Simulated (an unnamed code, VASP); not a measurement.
BaTiO3: VASP beside the unnamed code

INCAR

```
SYSTEM = BaTiO3
  PREC = Accurate
  ENCUT = 1340
  EDIFF = 1E-6
  ISMEAR = 0
  SIGMA = 0.05
  LREAL = .FALSE.
  LASPH = .TRUE.
  NELM = 120
  ALGO = Normal
  ISIF = 2
  LWAVE = .FALSE.
  LCHARG = .FALSE.
  GGA = PE
  NBANDS = 28
  GGA_COMPAT = .FALSE.
```

Contents of KPOINTS:

```
Automatic mesh
0
G
  6 6 6
  0 0 0
```

File POSCAR:

```
BaTiO3
1.0
    4.0721544661      0.0000000000      0.0000000000
    0.0000000000      4.0721544661      0.0000000000
    0.0000000000      0.0000000000      4.0721544661
Ba Ti O
1 1 3
Direct
    0.5000000000      0.5000000000      0.5000000000
    0.0000000000      0.0000000000      0.0000000000
    0.5000000000      0.0000000000      0.0000000000
    0.0000000000      0.5000000000      0.0000000000
    0.0000000000      0.0000000000      0.5000000000
```

Input for the unnamed code:

```yaml
crystal:
  lattice:
    - [4.0721544661, 0.0, 0.0]
    - [0.0, 4.0721544661, 0.0]
    - [0.0, 0.0, 4.0721544661]
  atoms:
    - { symbol: Ba, position: [0.5, 0.5, 0.5] }
    - { symbol: Ti, position: [0.0, 0.0, 0.0] }
    - { symbol: O, position: [0.5, 0.0, 0.0] }
    - { symbol: O, position: [0.0, 0.5, 0.0] }
    - { symbol: O, position: [0.0, 0.0, 0.5] }
basis:
  ecutwfc: 420
  ecutrho_ratio: 4
kpoints:
  mp_grid: { grid: [6, 6, 6] }
hamiltonian:
  xc: pbe
scf:
  occupations: { method: gaussian, width: 0.05 }
output:
  forces: true
  stress: true
  eigenvalues: true
```

Alike in both runs: task single point; functional PBE; k mesh 6 × 6 × 6; occupations gaussian, width 0.05 eV; no spin polarisation.

|  | VASP | unnamed code |
| --- | --- | --- |
| version | VASP 6.6.1 | unnamed code |
| potentials or method | VASP PAW PBE potentials, release 64 (Ba_sv, Ti_sv, O_h) | scalar-relativistic, plane waves, PAW |
| plane-wave cutoff (eV) | 1340 | 420 |
| valence electrons in the cell | 40 | 40 |

The unnamed code gave:

| Property | Result |
| --- | --- |
| gap on the k mesh at the Fermi level (eV) | 1.70 |
| least direct gap on the mesh (eV) | 1.85 |
| pressure (GPa) | -5.9 |

Question: Estimate VASP's values.

Answer: gap on the k mesh at the Fermi level (eV): 1.64; least direct gap on the mesh (eV): 1.83; pressure (GPa): -4.5.

The functional is the same, so the differences come from potentials, cutoffs and numerics.

Spin-orbit coupling is off throughout.

Time and hardware:

|  | VASP | unnamed code |
| --- | --- | --- |
| wall time | not given | 3.4 s |
| run on | 1 core | 2 threads |
| processor | Intel Xeon Platinum 8259CL (Skylake/Cascade Lake) | Intel Xeon at 2.5 GHz (Skylake/Cascade Lake) |
| launch command | `mpirun -np 1 vasp_std > vasp.out` | `dft run input.yaml --threads 2 --pin off --max-ram 5120MiB --backend cpu --events-out ev --progress --plain --runs-dir out` |

Each time is that of a single run on a shared host, so it is rough. A run may also have computed things that aren't shown. The unnamed code was a development build. These times show the scale of the cost.
